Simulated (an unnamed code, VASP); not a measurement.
## Two plane-wave programs on Sr

```
Sr
1.0
     4.33383    0.00612   -0.00750
    -2.16162    3.74407   -0.00002
    -0.01227   -0.00712    7.29471
Sr
2
Cartesian
  0.1400 2.5769 2.0191
  2.0199 1.1662 5.2680
```

Alike in both runs: task single point; functional PBE; k mesh 10 × 10 × 6; occupations gaussian, width 0.1 eV; no spin polarisation.

|  | VASP | unnamed code |
| --- | --- | --- |
| version | VASP 6.6.1 | unnamed code |
| potentials or method | VASP PAW PBE potentials, release 64 (Sr_sv) | scalar-relativistic, plane waves, PAW |
| plane-wave cutoff (eV) | 520 | 420 |
| valence electrons in the cell | 20 | 20 |

The unnamed code gave:

| Property | Result |
| --- | --- |
| gap on the k mesh at the Fermi level (eV) | none |
| pressure (GPa) | -0.4 |
| traceless stress, the component that is largest in VASP (GPa) | -0.37 |
| rms of the force components (eV/Å) | 0.251 |

Problem. What did VASP give for the same quantities?

Solution. gap on the k mesh at the Fermi level (eV): none; pressure (GPa): -0.4; traceless stress, the component that is largest in VASP (GPa): -0.37; rms of the force components (eV/Å): 0.250.

Atom by atom the forces differ by 0.001 eV/Å (rms over components). A gap of «none» marks a metal or a gap that the smearing closes. The functional is the same, so the differences come from potentials, cutoffs and numerics. The unnamed code's warnings: near symmetry operations not taken.

Cost of the runs:

|  | VASP | unnamed code |
| --- | --- | --- |
| wall time | not given | 47 s |
| run on | 1 core | 1 thread |
| processor | Intel Xeon 6975P-C (Granite Rapids) | not recorded |
| launch command | `mpirun -np 1 vasp_std > vasp.out` | `dft run input.yaml --threads 1 --pin off --max-ram 1331MiB --backend cpu --events-out ev --progress --plain --runs-dir out` |

Each time is that of a single run on a shared host, so it is rough. A time includes anything else that the run computed. The unnamed code was a development build.
